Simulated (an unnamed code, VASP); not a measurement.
As in VASP and in the unnamed code

Contents of INCAR:

```
PREC     = Accurate       # precision mode
ENCUT    = 400            # plane-wave cutoff, eV
EDIFF    = 1E-8           # SCF threshold, eV
ISMEAR   = -1             # smearing method
SIGMA    = 0.05           # smearing width, eV
LREAL    = False          # projectors in reciprocal space
LASPH    = True           # aspherical terms in the spheres
NELM     = 120            # most SCF steps
ALGO     = Normal         # electronic algorithm
ISIF     = 2              # what is computed and relaxed
LWAVE    = False          # write WAVECAR
LCHARG   = False          # write CHGCAR
GGA      = PE             # functional
LEFG     = True         
NBANDS   = 38             # bands
GGA_COMPAT= False
```

File KPOINTS:

```
Automatic mesh
0
Gamma
  12 12 9
```

Contents of POSCAR:

```
As
1.0
    1.8250000000     -5.5000000000      0.0000000000
    1.8250000000      5.5000000000      0.0000000000
    0.0000000000      0.0000000000      4.4700000000
As
4
Direct
    0.1100000000      0.8900000000      0.9400000000
    0.6100000000      0.3900000000      0.5600000000
    0.8900000000      0.1100000000      0.0600000000
    0.3900000000      0.6100000000      0.4400000000
```

Input for the unnamed code:

```yaml
crystal:
  lattice:
    - [1.825, -5.5, 0.0]
    - [1.825, 5.5, 0.0]
    - [0.0, 0.0, 4.47]
  atoms:
    - { symbol: As, position: [0.11, 0.89, 0.94] }
    - { symbol: As, position: [0.61, 0.39, 0.56] }
    - { symbol: As, position: [0.89, 0.11, 0.06] }
    - { symbol: As, position: [0.39, 0.61, 0.44] }
kpoints:
  mp_grid: { grid: [12, 12, 9] }
  band_path:
    path:
      - [0.0, 0.0, 0.0]
      - [-0.5, 0.5, 0.0]
      - [-0.2775258264, 0.7224741736, 0.0]
      - [0.2775258264, 0.2775258264, 0.0]
      - [0.0, 0.0, 0.0]
      - [0.0, 0.0, 0.5]
      - [0.2775258264, 0.2775258264, 0.5]
      - [-0.2775258264, 0.7224741736, 0.5]
      - [-0.5, 0.5, 0.5]
    npoints: 8
scf:
  occupations: { method: fermi_dirac, width: 0.05 }
hamiltonian:
  xc: pbe
  pseudopotentials: { kind: paw }
output:
  forces: true
  stress: true
  eigenvalues: true
  efg: { contact_densities: true }
  populations: true
  bader: true
  dos: { projected: true, de: 0.2, e_range: [-14, 8] }
```

Alike in both runs: task electric field gradients; functional PBE; k mesh 12 × 12 × 9; occupations fermi-dirac, width 0.05 eV; no spin polarisation.

|  | VASP | unnamed code |
| --- | --- | --- |
| version | VASP 6.6.1 | unnamed code |
| potentials or method | VASP PAW PBE potentials, release 64 (As_d) | PAW with the unnamed code's default frozen-core files, scalar-relativistic |
| plane-wave cutoff (eV) | 400 | 420 |
| valence electrons in the cell | 60 | 60 |

```tsv
	VASP	unnamed code	unnamed code less VASP
rms of the force components (eV/Å)	0.076	0.072	-0.0040
size of Vzz on the site where it differs most (V/Å²)	95.7	100.0	+4.31
```

Atom by atom the forces differ by 0.007 eV/Å (rms over components).
